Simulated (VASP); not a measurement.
# Zr (P6_3/mmc) in VASP: single point with PBE+D3(BJ)

Aim: the single point of Zr with PBE+D3(BJ).

All numbers are computed with VASP 6.6.1; they aren't measurements. Logs are shortened: lines on timing, memory, paths and dates and some standing lists are left out, and cuts for length are marked.

## Step 1: The cell of the first run

It takes space group P6_3/mmc (No. 194, hexagonal). The conventional cell has a = 3.184 Å, b = 3.184 Å, c = 5.116 Å, α = 90.00°, β = 90.00°, γ = 120.00°. Within 4.1 Å of Zr (site symmetry -6m2) lie 12 Zr at 3.15 to 3.18 Å.

## Step 2: Single point, PBE+D3(BJ)

INCAR reads:

```
PREC = Accurate
ENCUT = 500
EDIFF = 1E-6
ISMEAR = 0
SIGMA = 0.1
LREAL = F
LASPH = T
NELM = 120
ALGO = Normal
ISIF = 2
LWAVE = F
LCHARG = T
GGA = PE
IVDW = 12
LELF = T
LVHAR = T
NBANDS = 19
GGA_COMPAT = F
```

KPOINTS reads:

```
Automatic mesh
0
Gamma
  15 15 8
```

POSCAR reads:

```
Zr
1.0
    3.1835874087      0.0000000000      0.0000000000
   -1.5917937044      2.7570675711      0.0000000000
    0.0000000000      0.0000000000      5.1155521287
Zr
2
Direct
    0.3333333333      0.6666666667      0.2500000000
    0.6666666667      0.3333333333      0.7500000000
```

Potentials or basis: VASP PAW PBE potentials, release 64 (Zr_sv).

Run with:

```
> cat potpaw_PBE.64/Zr_sv/POTCAR > POTCAR
> mpirun -np 1 vasp_std > vasp.out
```

OUTCAR:

```text
PREC = Accurate
   ENCUT = 500
   EDIFF = 1E-6
   ISMEAR = 0
   LREAL = F
   LASPH = T
   NELM = 120
   ISIF = 2
   GGA = PE
   IVDW = 12
 IVDW          = 12

 ion  position               nearest neighbor table
   1  0.333  0.667  0.250-   2 3.15   2 3.15   2 3.15   2 3.15   2 3.15   2 3.15
   2  0.667  0.333  0.750-   1 3.15   1 3.15   1 3.15   1 3.15   1 3.15   1 3.15

  LATTYP: Found a hexagonal cell.
 ALAT       =     3.1835874087
 C/A-ratio  =     1.6068514766

  Lattice vectors:

 A1 = (   3.1835874087,   0.0000000000,   0.0000000000)
 A2 = (  -1.5917937044,   2.7570675711,   0.0000000000)
 A3 = (   0.0000000000,   0.0000000000,   5.1155521287)

Analysis of symmetry for initial positions (statically):
=====================================================================
 Subroutine PRICEL returns:
 Original cell was already a primitive cell.

 Routine SETGRP: Setting up the symmetry group for a
 hexagonal supercell.

 Subroutine GETGRP returns: Found 24 space group operations
 (whereof 12 operations were pure point group operations)
 out of a pool of 24 trial point group operations.

The static configuration has the point symmetry D_3d.
 The point group associated with its full space group is D_6h.

Analysis of symmetry for dynamics (positions and initial velocities):
=====================================================================
 Subroutine PRICEL returns:
 Original cell was already a primitive cell.

 Routine SETGRP: Setting up the symmetry group for a
 hexagonal supercell.

 Subroutine GETGRP returns: Found 24 space group operations
 (whereof 12 operations were pure point group operations)
 out of a pool of 24 trial point group operations.

The dynamic configuration has the point symmetry D_3d.
 The point group associated with its full space group is D_6h.

 Subroutine INISYM returns: Found 24 space group operations
 (whereof 12 operations are pure point group operations),
 and found     1 'primitive' translations

----------------------------------------------------------------------------------------

                                     Primitive cell

  volume of cell :      44.9011

  direct lattice vectors                    reciprocal lattice vectors
     3.183587409  0.000000000  0.000000000     0.314111055  0.181352102  0.000000000
    -1.591793704  2.757067571  0.000000000     0.000000000  0.362704204  0.000000000
     0.000000000  0.000000000  5.115552129     0.000000000  0.000000000  0.195482320

  length of vectors
     3.183587409  3.183587409  5.115552129     0.362704204  0.362704204  0.195482320

  position of ions in fractional coordinates (direct lattice)
     0.333333333  0.666666667  0.250000000
     0.666666667  0.333333333  0.750000000

  ion indices of the primitive-cell ions
   primitive index   ion index
                 1           1
                 2           2

----------------------------------------------------------------------------------------

 KPOINTS: Automatic mesh

Automatic generation of k-mesh.
 Grid dimensions read from file:
 generate k-points for:   15   15    8

 Generating k-lattice:

  Cartesian coordinates                     Fractional coordinates (reciprocal lattice)
     0.020940737  0.012090140  0.000000000     0.066666667  0.000000000  0.000000000
     0.000000000  0.024180280  0.000000000     0.000000000  0.066666667  0.000000000
     0.000000000  0.000000000  0.024435290     0.000000000  0.000000000  0.125000000

  Length of vectors
     0.024180280  0.024180280  0.024435290

  Shift w.r.t. Gamma in fractional coordinates (k-lattice)
     0.000000000  0.000000000  0.000000000

 Subroutine IBZKPT returns following result:
 ===========================================

 Found    135 irreducible k-points:

 Following reciprocal coordinates:
            Coordinates               Weight
  0.000000  0.000000  0.000000      1.000000
  0.066667  0.000000  0.000000      6.000000
  0.133333  0.000000  0.000000      6.000000
  0.200000  0.000000  0.000000      6.000000
  0.266667  0.000000  0.000000      6.000000
  0.333333  0.000000  0.000000      6.000000
[... 16 lines left out ...]
  0.333333  0.200000  0.000000     12.000000
  0.400000  0.200000  0.000000      6.000000
 [... further k-points ...]
   k-points           NKPTS =    135   k-points in BZ     NKDIM =    135   number of bands    NBANDS=     19
   number of dos      NEDOS =    301   number of ions     NIONS =      2
   total plane-waves  NPLWV =  23040
   dimension x,y,z NGX =    24 NGY =   24 NGZ =   40
   dimension x,y,z NGXF=    48 NGYF=   48 NGZF=   80
   ions per type =               2
   NGX,Y,Z   is equivalent  to a cutoff of  12.53, 12.53, 13.00 a.u.
   NGXF,Y,Z  is equivalent  to a cutoff of  25.07, 25.07, 26.00 a.u.
 SYSTEM =  unknown system
   PREC   = accura    normal or accurate (medium, high low for compatibility)
   ISTART =      0    job   : 0-new  1-cont  2-samecut
   ICHARG =      2    charge: 1-file 2-atom 10-const
   ISPIN  =      1    spin polarized calculation?
   LNONCOLLINEAR =      F non collinear calculations
   LSORBIT =      F    spin-orbit coupling
   LASPH  =      T    aspherical Exc in radial PAW
   ENCUT  =  500.0 eV  36.75 Ry    6.06 a.u.   5.80  5.80  9.33*2*pi/ulx,y,z
   NELM   =    120;   NELMIN=  2; NELMDL= -5     # of ELM steps
   EDIFF  = 0.1E-05   stopping-criterion for ELM
   LREAL  =      F    real-space projection
   EDIFFG = 0.1E-04   stopping-criterion for IOM
   NSW    =      0    number of steps for IOM
   IBRION =     -1    ionic relax: 0-MD 1-quasi-New 2-CG
   NFREE  =      0    steps in history (QN), initial steepest desc. (CG)
   ISIF   =      2    stress and relaxation
   ISYM   =      2    0-nonsym 1-usesym 2-fastsym
   POTIM  = 0.5000    time-step for ionic-motion
   TEBEG  =    0.0;   TEEND  =   0.0 temperature during run
   PSTRESS=    0.0 pullay stress
   NELECT =      24.0000    total number of electrons
   NUPDOWN=      -1.0000    fix difference up-down
   EMIN   =  10.00;   EMAX   =-10.00  energy-range for DOS
   EFERMI =   0.00;   METHOD = LEGACY
   ISMEAR =     0;   SIGMA  =   0.10  broadening in eV -4-tet -1-fermi 0-gaus
   EFERMI_NEDOS =   21; number of points for ismear=-14 and -15
   IALGO  =     38    algorithm
   IMIX   =      4    mixing-type and parameters
     AMIX     =   0.40;   BMIX     =  1.00
     AMIX_MAG =   1.60;   BMIX_MAG =  1.00
  volume/ion in A,a.u.               =      22.45       151.50
  Fermi-wavevector in a.u.,A,eV,Ry     =   1.328596  2.510683 24.016567  1.765168
  Thomas-Fermi vector in A             =   2.457822
   LORBIT       =      0    0 simple, 1 ext, 2 COOP (PROOUT), +10 PAW based schemes
   GGA     = PE    functional components
   LHFCALC =     F    Hartree Fock is set to
   AEXX    =    0.0000 exact exchange contribution
   IVDW    =    12    specifies the selected vdW correction
   LEPSILON=     F    determine dielectric tensor
   LRPA    =     F    only Hartree local field effects (RPA)
 non-spin polarized calculation
 Gauss-broadening in eV      SIGMA  =   0.10
  energy-cutoff  :      500.00
  volume of cell :       44.90
 maximum number of plane-waves:      1158
 NGX is ok and might be reduce to    24

 number of electron      24.0000000 magnetization

 Free energy of the ion-electron system (eV)
  ---------------------------------------------------
  ext. energy  EPLUGINS =         0.00000000
  ---------------------------------------------------
  free energy    TOTEN  =       -17.02211649 eV

  energy without entropy =      -17.01213792  energy(sigma->0) =      -17.01712721

 E-fermi :   9.4244     XC(G=0): -11.2479

 val. band max:        9.4126295542   @ k =   0.3333   0.3333   0.5000
 cond. band min:       9.4327075107   @ k =   0.2000   0.1333   0.3750
 fundamental gap:      0.0200779566
 Fermi energy:         9.4244356704

 k-point     1 :       0.0000    0.0000    0.0000
  band No.  band energies     occupation
      1     -39.3612      2.00000
      2     -39.1875      2.00000
      3     -17.9421      2.00000
      4     -16.9676      2.00000
      5     -16.9676      2.00000
      6     -16.8318      2.00000
[... 11 lines left out ...]
     18      11.6749      0.00000
     19      14.0230      0.00000

 k-point     2 :       0.0667    0.0000    0.0000
  band No.  band energies     occupation
      1     -39.3552      2.00000
      2     -39.1849      2.00000
      3     -17.9269      2.00000
      4     -17.0027      2.00000
      5     -16.9789      2.00000
      6     -16.8535      2.00000
[... 11 lines left out ...]
     18      11.5571      0.00000
     19      14.1100      0.00000

 k-point     3 :       0.1333    0.0000    0.0000
  band No.  band energies     occupation
      1     -39.3381      2.00000
      2     -39.1775      2.00000
      3     -17.8825      2.00000
      4     -17.1019      2.00000
      5     -17.0102      2.00000
      6     -16.9545      2.00000
[... 11 lines left out ...]
     18      11.4495      0.00000
     19      14.3090      0.00000

 k-point     4 :       0.2000    0.0000    0.0000
  band No.  band energies     occupation
      1     -39.3121      2.00000
      2     -39.1673      2.00000
      3     -17.8128      2.00000
      4     -17.2476      2.00000
      5     -17.0983      2.00000
      6     -17.0544      2.00000
[... 407 lines left out ...]
     18      14.4434      0.00000
     19      15.1937      0.00000

 k-point    23 :       0.3333    0.2000    0.0000
  band No.  band energies     occupation
      1     -39.1923      2.00000
      2     -39.1455      2.00000
      3     -17.6606      2.00000
      4     -17.5080      2.00000
      5     -17.4239      2.00000
      6     -17.3195      2.00000
[... 11 lines left out ...]
     18      14.4166      0.00000
     19      15.9232      0.00000

 k-point    24 :       0.4000    0.2000    0.0000
  band No.  band energies     occupation
      1     -39.1829      2.00000
      2     -39.1477      2.00000
      3     -17.6849      2.00000
      4     -17.5031      2.00000
      5     -17.3830      2.00000
      6     -17.3536      2.00000
[... 11 lines left out ...]
     18      14.4066      0.00000
     19      16.1353      0.00000

 [... further k-points ...]

------------------------ aborting loop because EDIFF is reached ----------------------------------------

 Edisp (eV)   -1.09742

 E8    (eV) :    -0.5637

  FORCE on cell =-STRESS in cart. coord.  units (eV):
  Direction    XX          YY          ZZ          XY          YZ          ZX
  --------------------------------------------------------------------------------------
  -------------------------------------------------------------------------------------
  Total       0.00227     0.00227     0.00144    -0.00000    -0.00000     0.00000
  in kB       0.08106     0.08106     0.05146    -0.00000    -0.00000     0.00000
  external pressure =        0.07 kB  Pullay stress =        0.00 kB

 VOLUME and BASIS-vectors are now :
 -----------------------------------------------------------------------------
  energy-cutoff  :      500.00
  volume of cell :       44.90
      direct lattice vectors                 reciprocal lattice vectors
     3.183587409  0.000000000  0.000000000     0.314111055  0.181352102  0.000000000
    -1.591793704  2.757067571  0.000000000     0.000000000  0.362704204  0.000000000
     0.000000000  0.000000000  5.115552129     0.000000000  0.000000000  0.195482320

 POSITION                                       TOTAL-FORCE (eV/Angst)
 -----------------------------------------------------------------------------------
     -0.00000      1.83805      1.27889         0.000000      0.000000      0.000000
      1.59179      0.91902      3.83666         0.000000      0.000000      0.000000
 -----------------------------------------------------------------------------------
    total drift:                                0.000000     -0.000000      0.000000

  FREE ENERGIE OF THE ION-ELECTRON SYSTEM (eV)
  ---------------------------------------------------
  free  energy   TOTEN  =       -18.1195318749 eV

  energy  without entropy=      -18.1095533058  energy(sigma->0) =      -18.11454259
```

It took 60 s on 1 thread of Intel Xeon (Emerald Rapids), shared host; peak memory 0.23 GiB.

What came out:

| Property | Result |
| --- | --- |
| Free energy | -18.1195 eV |
| Pressure | 0.0 GPa |
| Band gap on the k mesh | zero (bands 12 and 13 overlap by 1.30 eV) |
| Dispersion energy per atom | -0.549 eV |

Levels at points of the mesh, in eV from the Fermi level:
```tsv
k point	band 9	band 10	band 11	band 12	band 13	band 14	band 15	band 16
(0.00, 0.00, 0.00)	-5.74	-3.15	0.86	0.86	0.93	1.22	1.57	1.57
(0.00, 0.00, 0.50)	-4.01	-4.01	-0.02	-0.02	0.78	0.78	0.78	0.78
```

The gap in the log of VASP goes by the Fermi energy; the results here count the filled bands.